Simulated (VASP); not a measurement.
Here is a VASP 6.6.1 calculation.

Contents of INCAR:

```
SYSTEM = As
ALGO = Normal
DIPOL = 0.5 0.5 0.289
EDIFF = 1E-6
ENCUT = 400
GGA = RE
GGA_COMPAT = .False.
IDIPOL = 3
ISIF = 2
ISMEAR = 0
IVDW = 12
LASPH = .True.
LCHARG = .True.
LDIPOL = .True.
LELF = .True.
LREAL = .False.
LVACPOTAV = .True.
LVHAR = .True.
LWAVE = .False.
NBANDS = 12
NELM = 120
NELMDL = -8
PREC = Accurate
SIGMA = 0.03
```

Contents of KPOINTS:

```
k-points
0
Gamma
  12 12 1
  0 0 0
```

The input POSCAR:

```
As
1.0
    3.5650564591      0.0000000000      0.0000000000
   -1.7825282296      3.0874294595      0.0000000000
    0.0000000000      0.0000000000     26.6000000028
As
2
Direct
    0.3333333333      0.6666666667      0.2630698096
    0.6666666667      0.3333333333      0.3158775588
```

Potentials or basis: VASP PAW PBE potentials, release 64 (As).

Run with:

```sh
$ cat potpaw_PBE.64/As/POTCAR > POTCAR
$ mpirun -np 1 vasp_std > vasp.out
```

Task: Predict the band gap on the k mesh.

Result: 1.56 eV (least direct gap 2.11 eV).

Task: Estimate the largest force.

Result: 0.079 eV/Å.

Task: Estimate the dispersion energy per atom.

Result: -0.433 eV.

Forces in eV/Å, atoms in the order of the input:
```
As   0.000  0.000 -0.079
As   0.000  0.000  0.079
```

Caveat: the PAW data sets were made with another functional, which shifts forces and pressure a little.

The revPBE+D3(BJ) single point behind this (2 atoms in its input) took 66 s on one MPI rank of Intel Xeon 8481C. The host was shared with other jobs, which can slow a run.
